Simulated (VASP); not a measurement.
AgI:

```
CELL_PARAMETERS angstrom
4.59000 0.00000 0.00000
-2.29500 3.97506 0.00000
0.00000 0.00000 7.52000
ATOMIC_POSITIONS crystal
Ag 0.66667 0.33333 0.63000
Ag 0.33333 0.66667 0.13000
I 0.66667 0.33333 0.00000
I 0.33333 0.66667 0.50000
```

| Item | Value |
| --- | --- |
| Program | VASP 6.6.1 |
| Task | relaxation of cell and atoms |
| Functional | r2SCAN |
| Potentials or basis | VASP PAW PBE potentials, release 64 (Ag, I) |
| Cutoff | 550 eV |
| k mesh | 8 × 8 × 4 |
| Occupations | fermi-dirac, width 0.08 eV |
| Spin | no spin polarisation |

At the start: pressure 1.1 GPa; volume 34.30 Å³/atom.

**Question.** Where does the relaxation end?

**Answer.** Over 12 steps the energy falls by 4.2 meV/atom and the volume is 35.44 Å³/atom (+3.3 %); space group P6_3mc (No. 186, to 0.1 Å) before and after.

Step by step:
```csv
step,energy change (eV),largest force (eV/Å),pressure (GPa),volume (Å³)
1,0.0000,0.0797,1.05,137.21
2,-0.0161,0.0239,0.01,141.72
3,-0.0161,0.0229,-0.02,141.83
4,-0.0162,0.0166,-0.01,141.77
5,-0.0162,0.0098,0.01,141.71
6,-0.0162,0.0037,0.03,141.59
7,-0.0163,0.0055,0.01,141.67
8,-0.0163,0.0050,0.01,141.69
9,-0.0165,0.0038,0.00,141.75
10,-0.0167,0.0006,-0.02,141.87
11,-0.0167,0.0002,0.03,141.64
12,-0.0167,0.0002,0.00,141.76
```

Final structure:
```
Ag I
1.0
     4.64425    0.00000    0.00000
    -2.32212    4.02203    0.00000
     0.00000    0.00000    7.58919
Ag I
2 2
Direct
  0.66667 0.33333 0.62751
  0.33333 0.66667 0.12751
  0.66667 0.33333 0.00249
  0.33333 0.66667 0.50249
```

Caveat: the PAW data sets were made with another functional, which shifts forces and pressure a little.

Cost: the r2SCAN cell relaxation behind this (4 atoms in its input) took 1.8 h on one MPI rank of virtual AMD Turin. Launch command: `mpirun -np 1 vasp_std > vasp.out`. The host was shared, so the time is rough.
